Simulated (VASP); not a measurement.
A run of VASP 6.6.1 is set up as follows.

The input INCAR:

```
ALGO     = Normal         # electronic algorithm
EDIFF    = 1E-6           # SCF threshold, eV
ENCUT    = 600            # plane-wave cutoff, eV
GGA      = PE             # functional
GGA_COMPAT= F            
ISIF     = 2              # what is computed and relaxed
ISMEAR   = 0              # smearing method
LASPH    = T              # aspherical terms in the spheres
LCHARG   = F              # write CHGCAR
LREAL    = F              # projectors in reciprocal space
LWAVE    = F              # write WAVECAR
NBANDS   = 56             # bands
NELM     = 120            # most SCF steps
PREC     = Accurate       # precision mode
SIGMA    = 0.15           # smearing width, eV
```

KPOINTS

```
k-points
0
Gamma
  2 2 3
```

File POSCAR:

```
Be3CdO4
1.0
    5.9719319187      0.0000000000      0.0000000000
    0.0000000000      5.0902161063      0.0000000000
    0.0000000000      0.0000000000      4.7230713340
Be Cd O
6 2 8
Direct
    0.2561379481      0.6505949474      0.5039596998
    0.7438620519      0.6505949474      0.5039596998
    0.0000000000      0.2068854987      0.5020001248
    0.7561379481      0.3494050526      0.0039596998
    0.2438620519      0.3494050526      0.0039596998
    0.5000000000      0.7931145013      0.0020001248
    0.5000000000      0.1563317111      0.5000312969
    0.0000000000      0.8436682889      0.0000312969
    0.2075007275      0.3667992643      0.3506807400
    0.7924992725      0.3667992643      0.3506807400
    0.5000000000      0.7516428053      0.3538619353
    0.0000000000      0.8597046846      0.4598257634
    0.7075007275      0.6332007357      0.8506807400
    0.2924992725      0.6332007357      0.8506807400
    0.0000000000      0.2483571947      0.8538619353
    0.5000000000      0.1402953154      0.9598257634
```

Potentials or basis: VASP PAW PBE potentials, release 64 (Be, Cd, O).

The run is started by

```bash
$ cat potpaw_PBE.64/Be/POTCAR potpaw_PBE.64/Cd/POTCAR potpaw_PBE.64/O/POTCAR > POTCAR
$ mpirun -np 1 vasp_std > vasp.out
```

What does it give for the band gap on the k mesh?

2.98 eV (least direct gap 3.02 eV).

What does it give for the pressure?

0.3 GPa.

What does it give for the largest force?

0.080 eV/Å.

Stress tensor (GPa, compression positive):
```
0.28 0.00 0.00
0.00 0.17 0.00
0.00 0.00 0.38
```

Caveat: the k points lie up to 0.62 Å⁻¹ apart. A k mesh can miss the band edges.

The PBE single point behind this (16 atoms in its input) took 91 s of wall time on one MPI rank of Intel Xeon 8481C. The host was shared with other jobs, which can slow a run.
